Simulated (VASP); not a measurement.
Si2Ge, 6 atoms in the cell. Symmetry: P-3m1, No. 164, trigonal system. The conventional cell has a = 3.930 Å, b = 3.930 Å, c = 9.619 Å, α = 90.00°, β = 90.00°, γ = 120.00°. Si (site symmetry 3m) has 4 Si at 2.37 to 2.39 Å within 3.1 Å. Within 3.1 Å of Si (site symmetry 3m) lie 1 Si at 2.37 Å and 3 Ge at 2.41 Å. Ge (site symmetry 3m) has 3 Si at 2.41 Å and 1 Ge at 2.49 Å within 3.2 Å. 

* Program: VASP 6.6.1
* Task: single point
* Functional: PBE
* Potentials or basis: VASP PAW PBE potentials, release 64 (Si, Ge_d)
* Cutoff: 520 eV
* k mesh: 12 × 12 × 4
* Occupations: fermi-dirac, width 0.02 eV
* Spin: no spin polarisation
* Dipole correction: no
* Further INCAR settings: ALGO = Normal; EDIFF = 1e-07; NBANDS = 31

Potentials or basis: VASP PAW PBE potentials, release 64 (Si, Ge_d).

Run with:

```bash
$ cat potpaw_PBE.64/Si/POTCAR potpaw_PBE.64/Ge_d/POTCAR > POTCAR
$ mpirun -np 1 vasp_std > vasp.out
```

Hardware: 1 thread of AMD EPYC 9R45 96-Core Processor (Zen 5), with other jobs on the host.

Question: How long does it take, and how much memory?

Answer: It took 2.5 min on 1 thread of AMD EPYC 9R45 96-Core Processor (Zen 5), with other jobs on the host, peak memory 0.35 GiB. Counts: scf iterations 15, k points 69.
